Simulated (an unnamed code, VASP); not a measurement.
SiNi2 in VASP and in the unnamed code

```
Ni Si
1.0
     4.99000    0.00000    0.00000
     0.00000    3.72000    0.00000
     0.00000    0.00000    7.03000
Ni Si
8 4
Cartesian
  1.6218 2.7900 6.5871
  3.3683 0.9300 0.4429
  0.8732 0.9300 3.0721
  4.1167 2.7900 3.9579
  2.2854 2.7900 2.0879
  2.7046 0.9300 4.9421
  0.2096 0.9300 5.6029
  4.7804 2.7900 1.4271
  3.9221 2.7900 6.2286
  1.0679 0.9300 0.8014
  3.5629 0.9300 2.7136
  1.4271 2.7900 4.3164
```

Alike in both runs: task relaxation of cell and atoms; functional PBE; dispersion D4; k mesh 6 × 7 × 4; occupations fermi-dirac, width 0.05 eV; collinear spin.

|  | VASP | unnamed code |
| --- | --- | --- |
| version | VASP 6.6.1 | unnamed code |
| potentials or method | VASP PAW PBE potentials, release 64 (Ni, Si) | unnamed-code PAW |
| plane-wave cutoff (eV) | 600 | 420 |
| valence electrons in the cell | 96 | 160 |

```tsv
	VASP	unnamed code	unnamed code less VASP
gap on the k mesh at the Fermi level, each at its own relaxed structure (eV)	none	none	-
net moment per atom (μB)	0.00	0.00	0.000
relaxed volume (Å³/atom)	10.67	10.67	-0.004
relaxed length of the cell vector where the two differ most in proportion (Å)	3.709	3.707	-0.0022
```

A gap of «none» marks a metal or a gap that the smearing closes. VASP's potentials hold 96 valence electrons a cell and the unnamed code's 160, so a difference there can come from the potentials and not from the codes.

Noted on the unnamed code's run: the plane-wave basis is chosen anew once the cell has moved, so the energies of steps on either side of that aren't comparable.

Time and hardware:

|  | VASP | unnamed code |
| --- | --- | --- |
| wall time | not given | 194 s |
| run on | 4 cores (one MPI rank each) | 4 threads |
| processor | Intel Xeon Platinum 8259CL (Skylake/Cascade Lake) | Arm Neoverse V2 |
| launch command | `mpirun -np 4 vasp_std > vasp.out` | `dft run input.yaml --threads 4 --pin off --max-ram 11264MiB --backend cpu --events-out ev --progress --plain --runs-dir out` |

Each time is that of a single run on a shared host, so it is rough. The unnamed code's time covers its whole relaxation, of 6 steps. The unnamed code was a development build. These times show the scale of the cost.
